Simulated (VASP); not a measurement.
# TaV (Cmmm) in VASP: notebook

The runs below take TaV through single point, with PBE.

Everything below comes from runs of VASP 6.6.1. Logs are shortened: lines on timing, memory, paths and dates and some standing lists are left out, and cuts for length are marked.

## Step 1: The cell of the first run

Symmetry: Cmmm, No. 65, orthorhombic system. Conventional cell: a = 3.213 Å, b = 4.616 Å, c = 4.341 Å, α = 90.00°, β = 90.00°, γ = 90.00°. Within 3.6 Å of Ta (site symmetry mmm) lie 8 V at 2.70 to 3.17 Å and 6 Ta at 2.81 to 3.21 Å. V (site symmetry mmm) has 8 Ta at 2.70 to 3.17 Å and 6 V at 2.81 to 3.21 Å within 3.6 Å.

## Step 2: Single point, PBE, collinear spin, ferromagnetic start

INCAR

```
SYSTEM = TaV
PREC     = Accurate       ! precision mode
ENCUT    = 500            ! plane-wave cutoff, eV
EDIFF    = 1E-6           ! SCF threshold, eV
ISMEAR   = 0              ! smearing method
SIGMA    = 0.1            ! smearing width, eV
LREAL    = .FALSE.        ! projectors in reciprocal space
LASPH    = .TRUE.         ! aspherical terms in the spheres
NELM     = 200            ! most SCF steps
ALGO     = Normal         ! electronic algorithm
ISIF     = 2              ! what is computed and relaxed
LWAVE    = .FALSE.        ! write WAVECAR
LCHARG   = .TRUE.         ! write CHGCAR
ISPIN    = 2              ! spin polarisation
MAGMOM   = 0 2            ! initial moments
LORBIT   = 11             ! projections on sites
LMAXMIX  = 4              ! l up to which the mixer works
GGA      = PE             ! functional
LELF     = .TRUE.         ! ELF
LVHAR    = .TRUE.       
NBANDS   = 23             ! bands
GGA_COMPAT= .FALSE.
```

KPOINTS

```
regular mesh
0
G
  6 6 4
  0 0 0
```

POSCAR

```
TaV
1.0
    1.6067000000     -2.3077750000      0.0000000000
    1.6067000000      2.3077750000      0.0000000000
    0.0000000000      0.0000000000      4.3413610000
Ta V
1 1
Direct
    0.0000000000      0.0000000000      0.0000000000
    0.5000000000      0.5000000000      0.5000000000
```

Potentials or basis: VASP PAW PBE potentials, release 64 (Ta_pv, V_sv).

The run is started by

```bash
cat potpaw_PBE.64/Ta_pv/POTCAR potpaw_PBE.64/V_sv/POTCAR > POTCAR
mpirun -np 1 vasp_std > vasp.out
```

OUTCAR:

```text
SYSTEM = TaV
   PREC = Accurate
   ENCUT = 500
   EDIFF = 1E-6
   ISMEAR = 0
   LREAL = .FALSE.
   LASPH = .TRUE.
   NELM = 200
   ISIF = 2
   ISPIN = 2
   LORBIT = 11
   GGA = PE

 ion  position               nearest neighbor table
   1  0.000  0.000  0.000-   2 2.70   2 2.70   2 2.70   2 2.70   2 3.17   2 3.17   2 3.17   2 3.17

   2  0.500  0.500  0.500-   1 2.70   1 2.70   1 2.70   1 2.70   1 3.17   1 3.17   1 3.17   1 3.17

  LATTYP: Found a base centered orthorhombic cell.
 ALAT       =     3.2134000000
 B/A-ratio  =     1.4363446816
 C/A-ratio  =     1.3510179249

  Lattice vectors:

 A1 = (   1.6067000000,  -2.3077750000,   0.0000000000)
 A2 = (   1.6067000000,   2.3077750000,   0.0000000000)
 A3 = (   0.0000000000,   0.0000000000,   4.3413610000)

Analysis of symmetry for initial positions (statically):
=====================================================================
 Subroutine PRICEL returns:
 Original cell was already a primitive cell.

 Routine SETGRP: Setting up the symmetry group for a
 base centered orthorhombic supercell.

 Subroutine GETGRP returns: Found  8 space group operations
 (whereof  8 operations were pure point group operations)
 out of a pool of  8 trial point group operations.

The static configuration has the point symmetry D_2h.

Analysis of symmetry for dynamics (positions and initial velocities):
=====================================================================
 Subroutine PRICEL returns:
 Original cell was already a primitive cell.

 Routine SETGRP: Setting up the symmetry group for a
 base centered orthorhombic supercell.

 Subroutine GETGRP returns: Found  8 space group operations
 (whereof  8 operations were pure point group operations)
 out of a pool of  8 trial point group operations.

The dynamic configuration has the point symmetry D_2h.

Analysis of structural, dynamic, and magnetic symmetry:
=====================================================================
 Subroutine PRICEL returns:
 Original cell was already a primitive cell.

 Routine SETGRP: Setting up the symmetry group for a
 base centered orthorhombic supercell.

 Subroutine GETGRP returns: Found  8 space group operations
 (whereof  8 operations were pure point group operations)
 out of a pool of  8 trial point group operations.

The overall configuration has the point symmetry D_2h.

 Subroutine INISYM returns: Found  8 space group operations
 (whereof  8 operations are pure point group operations),
 and found     1 'primitive' translations

[... 115 lines left out ...]
  volume/ion in A,a.u.               =      16.10       108.63
  Fermi-wavevector in a.u.,A,eV,Ry     =   1.484399  2.805107 29.979609  2.203439
  Thomas-Fermi vector in A             =   2.597940
   LORBIT       =     11    0 simple, 1 ext, 2 COOP (PROOUT), +10 PAW based schemes
   GGA     = PE    functional components
   LHFCALC =     F    Hartree Fock is set to
   AEXX    =    0.0000 exact exchange contribution
   IVDW    =     0    specifies the selected vdW correction
   LEPSILON=     F    determine dielectric tensor
   LRPA    =     F    only Hartree local field effects (RPA)
 spin polarized calculation
 Gauss-broadening in eV      SIGMA  =   0.10
  energy-cutoff  :      500.00
  volume of cell :       32.19
 maximum number of plane-waves:       832
 NGX is ok and might be reduce to    24

 number of electron      24.0000002 magnetization       0.5563571

 Free energy of the ion-electron system (eV)
  ---------------------------------------------------
  ext. energy  EPLUGINS =         0.00000000
  ---------------------------------------------------
  free energy    TOTEN  =       -20.59826096 eV

  energy without entropy =      -20.57882949  energy(sigma->0) =      -20.58854523

 E-fermi :   7.0715     XC(G=0): -12.6101

 val. band max:        7.0659160646   @ k =   0.1667   0.1667   0.2500
 cond. band min:       7.0832352685   @ k =   0.5000   0.1667   0.5000
 fundamental gap:      0.0173192039
 Fermi energy:         7.0714563068

 spin component 1

 k-point     1 :       0.0000    0.0000    0.0000
  band No.  band energies     occupation
      1     -56.8577      1.00000
      2     -30.7420      1.00000
      3     -30.5653      1.00000
      4     -30.5064      1.00000
      5     -26.4807      1.00000
      6     -26.0576      1.00000
[... 613 lines left out ...]
     22      19.7327      0.00000
     23      20.8187      0.00000

 [... further k-points ...]

 spin component 2

 k-point     1 :       0.0000    0.0000    0.0000
  band No.  band energies     occupation
      1     -56.4803      1.00000
      2     -30.3493      1.00000
      3     -30.1839      1.00000
      4     -30.1627      1.00000
      5     -26.4515      1.00000
      6     -26.0470      1.00000
[... 613 lines left out ...]
     22      19.8782      0.00000
     23      20.9578      0.00000

 [... further k-points ...]

------------------------ aborting loop because EDIFF is reached ----------------------------------------

  FORCE on cell =-STRESS in cart. coord.  units (eV):
  Direction    XX          YY          ZZ          XY          YZ          ZX
  --------------------------------------------------------------------------------------
  -------------------------------------------------------------------------------------
  Total        0.2322133      0.0484563      0.0954144      0.0000000      0.0000000      0.0000000
  in kB       11.5561570      2.4114390      4.7483232      0.0000000      0.0000000      0.0000000
  external PRESSURE =       6.2386397 kB  Pullay stress =       0.0000000 kB

 VOLUME and BASIS-vectors are now :
 -----------------------------------------------------------------------------
  energy-cutoff  :      500.00
  volume of cell :       32.19
      direct lattice vectors                 reciprocal lattice vectors
     1.606700000 -2.307775000  0.000000000     0.311196863 -0.216658903  0.000000000
     1.606700000  2.307775000  0.000000000     0.311196863  0.216658903  0.000000000
     0.000000000  0.000000000  4.341361000     0.000000000  0.000000000  0.230342512

 POSITION                                       TOTAL-FORCE (eV/Angst)
 -----------------------------------------------------------------------------------
      0.00000      0.00000      0.00000        -0.000000     -0.000000      0.000000
      1.60670      0.00000      2.17068         0.000000      0.000000      0.000000
 -----------------------------------------------------------------------------------
    total drift:                                0.000000      0.000000     -0.000000

  FREE ENERGIE OF THE ION-ELECTRON SYSTEM (eV)
  ---------------------------------------------------
  free  energy   TOTEN  =       -20.5982609592 eV

  energy  without entropy=      -20.5788294914  energy(sigma->0) =      -20.58854523

 total charge

# of ion       s       p       d       tot
------------------------------------------
    1        0.392   6.169   2.436   8.997
    2        2.309   6.205   3.016  11.531
--------------------------------------------------
tot          2.701  12.375   5.453  20.528

 magnetization (x)

# of ion       s       p       d       tot
------------------------------------------
    1       -0.001   0.017   0.018   0.034
    2        0.006   0.017   0.386   0.410
--------------------------------------------------
tot          0.006   0.034   0.404   0.444
```

OSZICAR:

```text
N       E                     dE             d eps       ncg     rms          rms(c)
DAV:   1     0.244127588400E+03    0.24413E+03   -0.13499E+04  3628   0.110E+03
DAV:   2    -0.158322936778E+02   -0.25996E+03   -0.25220E+03  3889   0.363E+02
DAV:   3    -0.226534775755E+02   -0.68212E+01   -0.67688E+01  4176   0.647E+01
DAV:   4    -0.226953804884E+02   -0.41903E-01   -0.41893E-01  4016   0.546E+00
DAV:   5    -0.226958010735E+02   -0.42059E-03   -0.42056E-03  4270   0.540E-01    0.236E+01
DAV:   6    -0.257596344701E+02   -0.30638E+01   -0.55537E+01  3994   0.399E+01    0.201E+01
DAV:   7    -0.212409841374E+02    0.45187E+01   -0.61491E+01  4120   0.304E+01    0.102E+01
DAV:   8    -0.205987348699E+02    0.64225E+00   -0.25919E+00  4022   0.898E+00    0.316E+00
DAV:   9    -0.205997611959E+02   -0.10263E-02   -0.11029E-01  4197   0.236E+00    0.125E+00
DAV:  10    -0.205980342458E+02    0.17270E-02   -0.11910E-02  3982   0.536E-01    0.483E-01
DAV:  11    -0.205980995859E+02   -0.65340E-04   -0.43440E-03  4141   0.492E-01    0.189E-01
DAV:  12    -0.205981371372E+02   -0.37551E-04   -0.18743E-03  4206   0.180E-01    0.788E-02
DAV:  13    -0.205981942045E+02   -0.57067E-04   -0.20914E-04  4001   0.669E-02    0.475E-02
DAV:  14    -0.205982388992E+02   -0.44695E-04   -0.16834E-04  4083   0.418E-02    0.287E-02
DAV:  15    -0.205982493379E+02   -0.10439E-04   -0.52889E-05  4083   0.201E-02    0.197E-02
DAV:  16    -0.205982588415E+02   -0.95036E-05   -0.64169E-05  3962   0.226E-02    0.769E-03
DAV:  17    -0.205982607749E+02   -0.19333E-05   -0.15700E-05  4118   0.119E-02    0.298E-03
DAV:  18    -0.205982609592E+02   -0.18437E-06   -0.12543E-06  1955   0.387E-03
   1 F= -.20598261E+02 E0= -.20588545E+02  d E =-.194315E-01  mag=     0.5569
```

It took 37 s on 1 thread of Intel Xeon 8481C, shared host; peak memory 0.19 GiB.

Results:

```yaml
Free_energy: -20.5983 eV
Pressure: 0.6 GPa
Net_moment: 0.56 μB per cell
Site_moments: Ta +0.03; V +0.41 μB
Valence_electrons_inside_the_program's_atomic_spheres: Ta 9.00; V 11.53
```

Caveat: the k points lie up to 0.40 Å⁻¹ apart; spin-orbit coupling is left out, which moves the levels of the heavy elements.

## Step 3: Single point, PBE

INCAR

```
SYSTEM = TaV
  PREC = Accurate
  ENCUT = 500
  EDIFF = 1E-6
  ISMEAR = 0
  SIGMA = 0.1
  LREAL = .False.
  LASPH = .True.
  NELM = 120
  ALGO = Normal
  ISIF = 2
  LWAVE = .False.
  LCHARG = .False.
  GGA = PE
  NBANDS = 19
  GGA_COMPAT = .False.
```

KPOINTS

```
regular mesh
0
Gamma
  16 16 10
  0 0 0
```

POSCAR is that of step 2.

Potentials or basis: VASP PAW PBE potentials, release 64 (Ta_pv, V_sv).

The run is started by

```bash
cat potpaw_PBE.64/Ta_pv/POTCAR potpaw_PBE.64/V_sv/POTCAR > POTCAR
mpirun -np 1 vasp_std > vasp.out
```

Run time: 2 min. Hardware: 1 thread of Intel Xeon 8481C, shared host; peak memory 0.37 GiB.

It converged, with:

```yaml
Free_energy: -20.6453 eV
Pressure: -0.3 GPa
Band_gap_on_the_k_mesh: zero (bands 12 and 13 overlap by 2.13 eV)
```

Stress tensor (GPa, compression positive):
```
-0.07  0.00  0.00
 0.00 -0.83  0.00
 0.00  0.00 -0.10
```

Levels at points of the mesh, in eV from the Fermi level:
| k point | band 9 | band 10 | band 11 | band 12 | band 13 | band 14 | band 15 | band 16 |
| --- | --- | --- | --- | --- | --- | --- | --- | --- |
| (0.00, 0.00, 0.00) | -3.66 | -1.32 | 0.07 | 0.48 | 0.84 | 1.98 | 2.13 | 2.21 |
| (0.50, 0.00, 0.00) | -1.89 | -1.54 | -0.85 | -0.66 | -0.28 | 1.64 | 2.27 | 3.90 |
| (0.50, 0.50, 0.00) | -3.25 | -2.99 | -1.46 | 1.11 | 2.88 | 2.96 | 3.67 | 4.72 |
| (0.00, 0.00, 0.50) | -4.02 | -0.49 | -0.21 | 0.17 | 0.33 | 1.48 | 1.55 | 1.88 |
| (0.50, 0.00, 0.50) | -3.70 | -1.36 | -1.01 | 1.21 | 1.87 | 2.13 | 2.17 | 3.57 |
| (0.50, 0.50, 0.50) | -2.36 | -1.65 | -1.21 | 0.58 | 1.11 | 1.20 | 2.44 | 2.98 |

Caveat: spin-orbit coupling is left out, which moves the levels of the heavy elements.
